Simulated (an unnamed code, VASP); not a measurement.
# Two plane-wave programs on CdS

INCAR

```
PREC = Accurate ; ENCUT = 600
EDIFF = 1E-7 ; ISMEAR = -1
SIGMA = 0.08 ; LREAL = F
LASPH = T ; NELM = 100
ALGO = Normal ; ISIF = 3
LWAVE = F ; LCHARG = F
GGA = PE ; IBRION = 2
NSW = 60 ; EDIFFG = -0.005
```

File KPOINTS:

```
Automatic mesh
0
Gamma
  14 14 14
```

Contents of POSCAR:

```
CdS
1.0
    0.0000000000      2.5228479314      2.5228479314
    2.5228479314      0.0000000000      2.5228479314
    2.5228479314      2.5228479314      0.0000000000
Cd S
1 1
Direct
    0.0000000000      0.0000000000      0.0000000000
    0.5000000000      0.5000000000      0.5000000000
```

Input for the unnamed code:

```yaml
crystal:
  lattice:
    - [0.0, 2.5228479314, 2.5228479314]
    - [2.5228479314, 0.0, 2.5228479314]
    - [2.5228479314, 2.5228479314, 0.0]
  atoms:
    - { symbol: Cd, position: [0.0, 0.0, 0.0] }
    - { symbol: S, position: [0.5, 0.5, 0.5] }
kpoints:
  mp_grid: { grid: [14, 14, 14] }
scf:
  occupations: { method: fermi_dirac, width: 0.08 }
hamiltonian:
  xc: pbe
  pseudopotentials: { kind: paw }
output:
  forces: true
  stress: true
  write_density: true
  write_potential: true
  elf: true
  volumetric_format: npy
relax:
  f_tol: 0.005
  max_steps: 40
  cell: {}
```

Alike in both runs: task relaxation of cell and atoms; functional PBE; k mesh 14 × 14 × 14; occupations fermi-dirac, width 0.08 eV; no spin polarisation.

|  | VASP | unnamed code |
| --- | --- | --- |
| version | VASP 6.6.1 | unnamed code |
| potentials or method | VASP PAW PBE potentials, release 64 (Cd, S) | PAW with the unnamed code's default frozen-core files, scalar-relativistic |
| plane-wave cutoff (eV) | 600 | 420 |
| valence electrons in the cell | 18 | 26 |

The unnamed code gave:

```
relaxed volume (Å³/atom)                                        : 20.74
relaxed length of the cell vector where the two differ most in proportion (Å) : 3.885
```

Q: Which values does VASP return?

A: Relaxed volume (Å³/atom): 20.85; relaxed length of the cell vector where the two differ most in proportion (Å): 3.892.

VASP's potentials hold 18 valence electrons a cell and the unnamed code's 26, so a difference there can come from the potentials and not from the codes.

Noted on VASP's run: the volume moved by over 15 %.

Time and hardware:

- unnamed code: 26 s of wall time on 1 thread of an Intel Xeon Platinum 8259CL (Skylake/Cascade Lake), started by `dft run input.yaml --threads 1 --pin off --max-ram 3584MiB --backend cpu --events-out ev --progress --plain --runs-dir out`.

Each time is that of a single run on a host shared with other jobs, which can slow it. The unnamed code's time covers its whole relaxation, of 8 steps. The unnamed code was a development build. These times show the scale of the cost.
